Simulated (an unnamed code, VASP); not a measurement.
Two plane-wave programs on TiAlN

The input INCAR:

```
PREC     = Accurate       # precision mode
ENCUT    = 520            # plane-wave cutoff, eV
EDIFF    = 1E-6           # SCF threshold, eV
ISMEAR   = 1              # smearing method
SIGMA    = 0.1            # smearing width, eV
LREAL    = False          # projectors in reciprocal space
LASPH    = True           # aspherical terms in the spheres
NELM     = 120            # most SCF steps
ALGO     = Normal         # electronic algorithm
ISIF     = 2              # what is computed and relaxed
LWAVE    = False          # write WAVECAR
LCHARG   = False          # write CHGCAR
LDIPOL   = True         
IDIPOL   = 3            
DIPOL    = 0.5 0.5 0.456
GGA      = PE             # functional
IVDW     = 12             # dispersion correction
NBANDS   = 52             # bands
GGA_COMPAT= False        
NELMDL   = -8
```

File KPOINTS:

```
regular mesh
0
Gamma
  12 12 1
```

Contents of POSCAR:

```
TiAlN
1.0
    3.0028735209      0.0000000000      0.0000000000
    0.0000000000      3.0028735209      0.0000000000
    0.0000000000      0.0000000000     26.0044829957
Ti N Al
4 4 4
Direct
    0.0000000000      0.0000000000      0.2307294477
    0.5000000000      0.5000000000      0.3110454403
    0.0000000000      0.0000000000      0.3922969658
    0.5000000000      0.5000000000      0.4707496625
    0.5000000000      0.5000000000      0.2307294477
    0.0000000000      0.0000000000      0.3090273992
    0.5000000000      0.5000000000      0.3922735808
    0.0000000000      0.0000000000      0.4747377979
    0.0000000000      0.0000000000      0.5522015824
    0.5000000000      0.5000000000      0.6262077684
    0.0000000000      0.0000000000      0.7005915882
    0.5000000000      0.5000000000      0.7760673018
```

Input for the unnamed code:

```yaml
crystal:
  lattice:
    - [3.0028735209, 0.0, 0.0]
    - [0.0, 3.0028735209, 0.0]
    - [0.0, 0.0, 26.0044829957]
  atoms:
    - { symbol: Ti, position: [0.0, 0.0, 0.2307294477] }
    - { symbol: "N", position: [0.5, 0.5, 0.2307294477] }
    - { symbol: Ti, position: [0.5, 0.5, 0.3110454403] }
    - { symbol: "N", position: [0.0, 0.0, 0.3090273992] }
    - { symbol: Ti, position: [0.0, 0.0, 0.3922969658] }
    - { symbol: "N", position: [0.5, 0.5, 0.3922735808] }
    - { symbol: Ti, position: [0.5, 0.5, 0.4707496625] }
    - { symbol: "N", position: [0.0, 0.0, 0.4747377979] }
    - { symbol: Al, position: [0.0, 0.0, 0.5522015824] }
    - { symbol: Al, position: [0.5, 0.5, 0.6262077684] }
    - { symbol: Al, position: [0.0, 0.0, 0.7005915882] }
    - { symbol: Al, position: [0.5, 0.5, 0.7760673018] }
basis:
  ecutwfc: 420
kpoints:
  mp_grid: { grid: [12, 12, 1] }
hamiltonian:
  xc: pbe
  dispersion: d3bj
  pseudopotentials: { kind: paw, paw: { folder: soft_1 } }
scf:
  occupations: { method: methfessel_paxton, width: 0.1 }
  n_extra_bands: 10
  max_iter: 160
output:
  forces: true
  eigenvalues: true
  write_density: true
  write_potential: true
  elf: true
  volumetric_format: npy
efield:
  axis: 3
  dipole_correction: true
```

Alike in both runs: task single point; functional PBE; dispersion D3(BJ); k mesh 12 × 12 × 1; occupations methfessel-paxton of order 1, width 0.1 eV; no spin polarisation.

|  | VASP | unnamed code |
| --- | --- | --- |
| version | VASP 6.6.1 | unnamed code |
| potentials or method | VASP PAW PBE potentials, release 64 (Ti_sv, N, Al), cutoff 520 eV | scalar-relativistic, plane waves, PAW |
| valence electrons in the cell | 80 | 80 |

|  | VASP | unnamed code | unnamed code less VASP |
| --- | --- | --- | --- |
| gap on the k mesh at the Fermi level (eV) | none | none | - |
| rms of the force components (eV/Å) | 0.356 | 0.358 | +0.0020 |

A gap of «none» marks a metal or a gap that the smearing closes. The unnamed code's warnings: vacuum below fermi, vacuum density over bound, xc potential rough in thin density.

Cost of the runs:

|  | unnamed code | VASP |
| --- | --- | --- |
| wall time | 16 s | not given |
| run on | 4 threads | 1 core |
| processor | Arm Neoverse V2 | AMD EPYC 9755 |
| launch command | `dft run input.yaml --threads 4 --pin off --max-ram 10240MiB --backend cpu --events-out ev --progress --plain --runs-dir out` | `mpirun -np 1 vasp_std > vasp.out` |

Each run was timed once on a host shared with other jobs, which can slow it. A time includes anything else that the run computed. The unnamed code was a development build. These times show the scale of the cost.
